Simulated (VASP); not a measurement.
# Si8O in VASP: further runs

The runs below take Si8O through single point, with PBE+D3(BJ).

All numbers are computed with VASP 6.6.1; they aren't measurements. Logs are shortened: lines on timing, memory, paths and dates and some standing lists are left out, and cuts for length are marked.

## Step 1: The cell of the first run

The cell holds a slab with vacuum, 9 atoms: a = 3.816 Å, b = 6.313 Å, c = 21.232 Å, α = 90.00°, β = 90.00°, γ = 90.00°.

## Step 2: Single point, PBE+D3(BJ), collinear spin, ferromagnetic start

The input, INCAR:

```
ALGO = Normal
DIPOL = 0.5 0.5 0.313
EDIFF = 1E-6
ENCUT = 520
GGA = PE
IDIPOL = 3
ISIF = 2
ISMEAR = 0
ISPIN = 2
IVDW = 12
LASPH = True
LCHARG = False
LDIPOL = True
LORBIT = 11
LREAL = False
LWAVE = False
MAGMOM = 0 0 0 0 0 0 0 0 2
NBANDS = 33
NELM = 150
PREC = Accurate
SIGMA = 0.05
```

The input, KPOINTS:

```
k-points
0
Gamma
  7 4 1
```

The input, POSCAR:

```
Si8O
1.0
    3.8155170162      0.0000000000      0.0000000000
    0.0000000000      6.3129357571      0.0000000000
    0.0000000000      0.0000000000     21.2318711493
Si O
8 1
Direct
    0.0000000000      0.9369021391      0.1883960190
    0.0000000000      0.5630978609      0.1883960190
    0.5000000000      0.4369021391      0.2402729770
    0.5000000000      0.0630978609      0.2402729770
    0.5000000000      0.9332664458      0.3446595289
    0.5000000000      0.5667335542      0.3446595289
    0.0000000000      0.4266292824      0.3877129383
    0.0000000000      0.0733707176      0.3877129383
    0.1666666667      0.4266292824      0.4913307488
```

Potentials or basis: VASP PAW PBE potentials, release 64 (Si, O).

Launch:

```console
cat potpaw_PBE.64/Si/POTCAR potpaw_PBE.64/O/POTCAR > POTCAR
mpirun -np 1 vasp_std > vasp.out
```

OUTCAR:

```text
EDIFF = 1E-6
   ENCUT = 520
   GGA = PE
   ISIF = 2
   ISMEAR = 0
   ISPIN = 2
   IVDW = 12
   LASPH = True
   LORBIT = 11
   LREAL = False
   NELM = 150
   PREC = Accurate
 IVDW          = 12

 ion  position               nearest neighbor table
   1  0.000  0.937  0.188-   4 2.34   4 2.34   2 2.36
   2  0.000  0.563  0.188-   3 2.34   3 2.34   1 2.36
   3  0.500  0.437  0.240-   2 2.34   2 2.34   4 2.36   6 2.36
   4  0.500  0.063  0.240-   1 2.34   1 2.34   3 2.36   5 2.36
   5  0.500  0.933  0.345-   8 2.29   8 2.29   6 2.31   4 2.36
   6  0.500  0.567  0.345-   7 2.29   7 2.29   5 2.31   3 2.36
   7  0.000  0.427  0.388-   8 2.23   9 2.29   6 2.29   6 2.29
   8  0.000  0.073  0.388-   7 2.23   5 2.29   5 2.29
   9  0.167  0.427  0.491-   7 2.29

  LATTYP: Found a simple orthorhombic cell.
 ALAT       =     3.8155170162
 B/A-ratio  =     1.6545426820
 C/A-ratio  =     5.5646118361

  Lattice vectors:

 A1 = (   3.8155170162,   0.0000000000,   0.0000000000)
 A2 = (   0.0000000000,   6.3129357571,   0.0000000000)
 A3 = (   0.0000000000,   0.0000000000,  21.2318711493)

Analysis of symmetry for initial positions (statically):
=====================================================================
 Subroutine PRICEL returns:
 Original cell was already a primitive cell.

 Routine SETGRP: Setting up the symmetry group for a
 simple orthorhombic supercell.

 Subroutine GETGRP returns: Found  1 space group operations
 (whereof  1 operations were pure point group operations)
 out of a pool of  8 trial point group operations.

The static configuration has the point symmetry C_1 .

Analysis of symmetry for dynamics (positions and initial velocities):
=====================================================================
 Subroutine PRICEL returns:
 Original cell was already a primitive cell.

 Routine SETGRP: Setting up the symmetry group for a
 simple orthorhombic supercell.

 Subroutine GETGRP returns: Found  1 space group operations
 (whereof  1 operations were pure point group operations)
 out of a pool of  8 trial point group operations.

The dynamic configuration has the point symmetry C_1 .

Analysis of structural, dynamic, and magnetic symmetry:
=====================================================================
 Subroutine PRICEL returns:
 Original cell was already a primitive cell.

 Routine SETGRP: Setting up the symmetry group for a
 simple orthorhombic supercell.

 Subroutine GETGRP returns: Found  1 space group operations
 (whereof  1 operations were pure point group operations)
 out of a pool of  8 trial point group operations.

The overall configuration has the point symmetry C_1 .

 Subroutine INISYM returns: Found  1 space group operations
 (whereof  1 operations are pure point group operations),
 and found     1 'primitive' translations

----------------------------------------------------------------------------------------

                                     Primitive cell

  volume of cell :     511.4145

  direct lattice vectors                    reciprocal lattice vectors
     3.815517016  0.000000000  0.000000000     0.262087679  0.000000000  0.000000000
     0.000000000  6.312935757  0.000000000     0.000000000  0.158404907  0.000000000
     0.000000000  0.000000000 21.231871149     0.000000000  0.000000000  0.047099005

  length of vectors
     3.815517016  6.312935757 21.231871149     0.262087679  0.158404907  0.047099005

  position of ions in fractional coordinates (direct lattice)
     0.000000000  0.936902139  0.188396019
     0.000000000  0.563097861  0.188396019
     0.500000000  0.436902139  0.240272977
     0.500000000  0.063097861  0.240272977
     0.500000000  0.933266446  0.344659529
     0.500000000  0.566733554  0.344659529
     0.000000000  0.426629282  0.387712938
     0.000000000  0.073370718  0.387712938
     0.166666667  0.426629282  0.491330749

  ion indices of the primitive-cell ions
   primitive index   ion index
                 1           1
                 2           2
                 3           3
                 4           4
                 5           5
                 6           6
                 7           7
                 8           8
                 9           9

----------------------------------------------------------------------------------------

 KPOINTS: k-points

Automatic generation of k-mesh.
 Grid dimensions read from file:
 generate k-points for:    7    4    1

 Generating k-lattice:

  Cartesian coordinates                     Fractional coordinates (reciprocal lattice)
     0.037441097  0.000000000  0.000000000     0.142857143  0.000000000  0.000000000
     0.000000000  0.039601227  0.000000000     0.000000000  0.250000000  0.000000000
     0.000000000  0.000000000  0.047099005     0.000000000  0.000000000  1.000000000

  Length of vectors
     0.037441097  0.039601227  0.047099005

  Shift w.r.t. Gamma in fractional coordinates (k-lattice)
     0.000000000  0.000000000  0.000000000

 Subroutine IBZKPT returns following result:
 ===========================================

 Found     15 irreducible k-points:

 Following reciprocal coordinates:
            Coordinates               Weight
  0.000000  0.000000  0.000000      1.000000
  0.142857  0.000000  0.000000      2.000000
  0.285714  0.000000  0.000000      2.000000
  0.428571  0.000000  0.000000      2.000000
  0.000000  0.250000  0.000000      2.000000
  0.142857  0.250000  0.000000      2.000000
  0.142857 -0.250000  0.000000      2.000000
  0.285714  0.250000  0.000000      2.000000
  0.285714 -0.250000  0.000000      2.000000
  0.428571  0.250000  0.000000      2.000000
  0.428571 -0.250000  0.000000      2.000000
  0.000000  0.500000  0.000000      1.000000
  0.142857  0.500000  0.000000      2.000000
  0.285714  0.500000  0.000000      2.000000
  0.428571  0.500000  0.000000      2.000000
   k-points           NKPTS =     15   k-points in BZ     NKDIM =     15   number of bands    NBANDS=     33
   number of dos      NEDOS =    301   number of ions     NIONS =      9
   total plane-waves  NPLWV = 215040
   dimension x,y,z NGX =    28 NGY =   48 NGZ =  160
   dimension x,y,z NGXF=    56 NGYF=   96 NGZF=  320
   ions per type =               8   1
   NGX,Y,Z   is equivalent  to a cutoff of  12.20, 12.64, 12.53 a.u.
   NGXF,Y,Z  is equivalent  to a cutoff of  24.40, 25.28, 25.06 a.u.
 SYSTEM =  unknown system
   PREC   = accura    normal or accurate (medium, high low for compatibility)
   ISTART =      0    job   : 0-new  1-cont  2-samecut
   ICHARG =      2    charge: 1-file 2-atom 10-const
   ISPIN  =      2    spin polarized calculation?
   LNONCOLLINEAR =      F non collinear calculations
   LSORBIT =      F    spin-orbit coupling
   LASPH  =      T    aspherical Exc in radial PAW
   ENCUT  =  520.0 eV  38.22 Ry    6.18 a.u.   7.09 11.74 39.48*2*pi/ulx,y,z
   NELM   =    150;   NELMIN=  2; NELMDL= -5     # of ELM steps
   EDIFF  = 0.1E-05   stopping-criterion for ELM
   LREAL  =      F    real-space projection
   EDIFFG = 0.1E-04   stopping-criterion for IOM
   NSW    =      0    number of steps for IOM
   IBRION =     -1    ionic relax: 0-MD 1-quasi-New 2-CG
   NFREE  =      0    steps in history (QN), initial steepest desc. (CG)
   ISIF   =      2    stress and relaxation
   ISYM   =      2    0-nonsym 1-usesym 2-fastsym
   POTIM  = 0.5000    time-step for ionic-motion
   TEBEG  =    0.0;   TEEND  =   0.0 temperature during run
   PSTRESS=    0.0 pullay stress
   NELECT =      38.0000    total number of electrons
   NUPDOWN=      -1.0000    fix difference up-down
   EMIN   =  10.00;   EMAX   =-10.00  energy-range for DOS
   EFERMI =   0.00;   METHOD = LEGACY
   ISMEAR =     0;   SIGMA  =   0.05  broadening in eV -4-tet -1-fermi 0-gaus
   EFERMI_NEDOS =   21; number of points for ismear=-14 and -15
   IALGO  =     38    algorithm
   IMIX   =      4    mixing-type and parameters
     AMIX     =   0.40;   BMIX     =  1.00
     AMIX_MAG =   1.60;   BMIX_MAG =  1.00
  volume/ion in A,a.u.               =      56.82       383.47
  Fermi-wavevector in a.u.,A,eV,Ry     =   0.688248  1.300600  6.444882  0.473685
  Thomas-Fermi vector in A             =   1.768994
   LORBIT       =     11    0 simple, 1 ext, 2 COOP (PROOUT), +10 PAW based schemes
   GGA     = PE    functional components
   LHFCALC =     F    Hartree Fock is set to
   AEXX    =    0.0000 exact exchange contribution
   IVDW    =    12    specifies the selected vdW correction
   LEPSILON=     F    determine dielectric tensor
   LRPA    =     F    only Hartree local field effects (RPA)
 spin polarized calculation
 Gauss-broadening in eV      SIGMA  =   0.05
  energy-cutoff  :      520.00
  volume of cell :      511.41
 maximum number of plane-waves:     13806
   NGX = 15   NGY = 23   NGZ = 79

 dipolmoment           0.000000      0.000000     -0.091138 electrons x Angstroem

 number of electron      38.0000000 magnetization       0.1067030

 number of electron      38.0000000 magnetization      -0.7823584

 dipolmoment           0.000000      0.000000      0.313879 electrons x Angstroem

 Free energy of the ion-electron system (eV)
  ---------------------------------------------------
  ext. energy  EPLUGINS =         0.00000000
  ---------------------------------------------------
  free energy    TOTEN  =       -43.37630246 eV

  energy without entropy =      -43.37308126  energy(sigma->0) =      -43.37469186

 E-fermi :  -2.1623     XC(G=0):  -3.8697

 val. band max:       -2.1676741464   @ k =   0.2857   0.0000   0.0000
 cond. band min:      -2.1491203809   @ k =   0.1429   0.5000   0.0000
 fundamental gap:      0.0185537656
 Fermi energy:        -2.1623383211

 spin component 1

 k-point     1 :       0.0000    0.0000    0.0000
  band No.  band energies     occupation
      1     -17.3209      1.00000
      2     -13.8116      1.00000
      3     -12.4737      1.00000
      4     -11.4564      1.00000
      5     -10.0407      1.00000
      6      -9.3958      1.00000
[... 499 lines left out ...]
     30       2.8444      0.00000
     31       3.0593      0.00000
 Fermi energy:        -2.1623383211

 spin component 2

 k-point     1 :       0.0000    0.0000    0.0000
  band No.  band energies     occupation
      1     -18.9989      1.00000
      2     -13.7945      1.00000
      3     -12.4633      1.00000
      4     -11.4373      1.00000
      5     -10.0273      1.00000
      6      -9.3679      1.00000
[... 499 lines left out ...]
     30       2.8783      0.00000
     31       3.0791      0.00000
 [bands above 31 left out]

------------------------ aborting loop because EDIFF is reached ----------------------------------------

 vacuum level on the upper side and lower side of the slab       (xc-potential included)         1.150        -1.148

 Edisp (eV)   -2.12774

 E8    (eV) :    -0.9141

  FORCE on cell =-STRESS in cart. coord.  units (eV):
  Direction    XX          YY          ZZ          XY          YZ          ZX
  --------------------------------------------------------------------------------------
  -------------------------------------------------------------------------------------
  Total       1.30115     0.66552    -7.14289    -0.10903    -0.37564    -2.11728
  in kB       4.07629     2.08497   -22.37749    -0.34159    -1.17682    -6.63309
  external pressure =       -5.41 kB  Pullay stress =        0.00 kB

 VOLUME and BASIS-vectors are now :
 -----------------------------------------------------------------------------
  energy-cutoff  :      520.00
  volume of cell :      511.41
      direct lattice vectors                 reciprocal lattice vectors
     3.815517016  0.000000000  0.000000000     0.262087679  0.000000000  0.000000000
     0.000000000  6.312935757  0.000000000     0.000000000  0.158404907  0.000000000
     0.000000000  0.000000000 21.231871149     0.000000000  0.000000000  0.047099005

 POSITION                                       TOTAL-FORCE (eV/Angst)
 -----------------------------------------------------------------------------------
      0.00000      5.91460      4.00000         0.011173     -0.695297      0.513969
      0.00000      3.55480      4.00000         0.007482      0.677099      0.547268
      1.90776      2.75814      5.10144         0.065476      0.020555     -0.524400
      1.90776      0.39833      5.10144        -0.004924      0.056545     -0.656703
      1.90776      5.89165      7.31777        -0.012837     -0.125133      0.127073
      1.90776      3.57775      7.31777        -0.060947      0.218197     -0.227052
      0.00000      2.69328      8.23187         0.845371      0.464980      3.052412
      0.00000      0.46318      8.23187         0.020566     -0.559611      0.079354
      0.63592      2.69328     10.43187        -0.871361     -0.057335     -2.911921
 -----------------------------------------------------------------------------------
    total drift:                               -0.000081     -0.000098      0.000146

  FREE ENERGIE OF THE ION-ELECTRON SYSTEM (eV)
  ---------------------------------------------------
  free  energy   TOTEN  =       -45.5040401873 eV

  energy  without entropy=      -45.5008189839  energy(sigma->0) =      -45.50242959

 vacuum level on the upper side and lower side of the slab         5.007         2.650

 total charge

# of ion       s       p       d       tot
------------------------------------------
    1        0.793   0.848   0.000   1.641
    2        0.790   0.852   0.000   1.643
    3        0.757   0.914   0.000   1.671
    4        0.764   0.901   0.000   1.666
    5        0.760   0.946   0.000   1.707
    6        0.760   0.958   0.000   1.717
    7        0.764   0.867   0.000   1.631
    8        0.798   0.888   0.000   1.686
    9        1.611   3.045   0.000   4.655
--------------------------------------------------
tot          7.797  10.219   0.000  18.016

 magnetization (x)

# of ion       s       p       d       tot
------------------------------------------
    1        0.000   0.008   0.000   0.008
    2       -0.002  -0.011   0.000  -0.013
    3        0.000   0.000   0.000   0.001
    4        0.002   0.007   0.000   0.008
    5        0.000   0.001   0.000   0.001
    6        0.001  -0.004   0.000  -0.003
    7        0.003   0.021   0.000   0.025
    8        0.005   0.047   0.000   0.052
    9       -0.008  -0.795   0.000  -0.803
--------------------------------------------------
tot          0.002  -0.726   0.000  -0.724
```

It took 25 min on 1 thread of Intel Xeon Platinum 8488C (Sapphire Rapids), shared host; peak memory 0.87 GiB.

Results:

* Free energy: -45.5040 eV
* Largest force: 3.201 eV/Å
* Net moment: -0.78 μB per cell
* Site moments: Si +0.01, -0.01, +0.00, -0.00, +0.03, +0.05 (each value once); O -0.80 μB
* Valence electrons inside the program's atomic spheres: Si 1.64, 1.67, 1.71, 1.72, 1.63, 1.69 (each value once); O 4.66
* Dispersion energy per atom: -0.236 eV

Forces in eV/Å, atoms in the order of the input:
```
Si   0.011 -0.695  0.514
Si   0.007  0.677  0.547
Si   0.065  0.021 -0.524
Si  -0.005  0.057 -0.657
Si  -0.013 -0.125  0.127
Si  -0.061  0.218 -0.227
Si   0.845  0.465  3.052
Si   0.021 -0.560  0.079
O   -0.871 -0.057 -2.912
```

[end of part 1 of 2]
